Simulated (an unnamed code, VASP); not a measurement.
# One calculation of ReP, two programs

INCAR

```
SYSTEM = ReP
  ALGO = Normal
  EDIFF = 1E-6
  ENCUT = 520
  GGA = PS
  ISIF = 2
  ISMEAR = 0
  LASPH = .TRUE.
  LCHARG = .TRUE.
  LELF = .TRUE.
  LREAL = .FALSE.
  LVHAR = .TRUE.
  LWAVE = .FALSE.
  NBANDS = 13
  NELM = 60
  PREC = Accurate
  SIGMA = 0.05
```

KPOINTS

```
k-points
0
G
  12 12 12
  0 0 0
```

POSCAR

```
ReP
1.0
    0.0000000000      2.4458509780      2.4458509780
    2.4458509780      0.0000000000      2.4458509780
    2.4458509780      2.4458509780      0.0000000000
Re P
1 1
Direct
    0.5000000000      0.5000000000      0.5000000000
    0.0000000000      0.0000000000      0.0000000000
```

Input for the unnamed code:

```yaml
crystal:
  lattice:
    - [0.0, 2.445850978, 2.445850978]
    - [2.445850978, 0.0, 2.445850978]
    - [2.445850978, 2.445850978, 0.0]
  atoms:
    - { symbol: Re, position: [0.5, 0.5, 0.5] }
    - { symbol: P, position: [0.0, 0.0, 0.0] }
basis:
  ecutwfc: 500
  ecutrho_ratio: 4
kpoints:
  mp_grid: { grid: [12, 12, 12] }
hamiltonian:
  xc: pbesol
scf:
  occupations: { method: gaussian, width: 0.05 }
output:
  forces: true
  stress: true
  write_density: true
  write_potential: true
  elf: true
  volumetric_format: npy
```

Alike in both runs: task single point; functional PBEsol; k mesh 12 × 12 × 12; occupations gaussian, width 0.05 eV; no spin polarisation.

|  | VASP | unnamed code |
| --- | --- | --- |
| version | VASP 6.6.1 | unnamed code |
| potentials or method | VASP PAW PBE potentials, release 64 (Re, P) | scalar-relativistic, plane waves, PAW |
| plane-wave cutoff (eV) | 520 | 500 |
| valence electrons in the cell | 12 | 20 |

|  | VASP | unnamed code | unnamed code less VASP |
| --- | --- | --- | --- |
| gap on the k mesh at the Fermi level (eV) | none | none | - |
| pressure (GPa) | -2.0 | -3.3 | -1.36 |

VASP's potentials were made for PBE, not for PBEsol. A gap of «none» marks a metal or a gap that the smearing closes. VASP's potentials hold 12 valence electrons a cell and the unnamed code's 20, so a difference there can come from the potentials and not from the codes.

Spin-orbit coupling is off throughout.

How long it took:

- unnamed code: 1.7 s of wall time on 2 threads of an Arm Neoverse V1, started by `dft run input.yaml --threads 2 --pin off --max-ram 2662MiB --backend cpu --events-out ev --progress --plain --runs-dir out`.

Each time is that of a single run on a host shared with other jobs, which can slow it. A run may also have computed things that aren't shown. The unnamed code was a development build. These times show the scale of the cost.
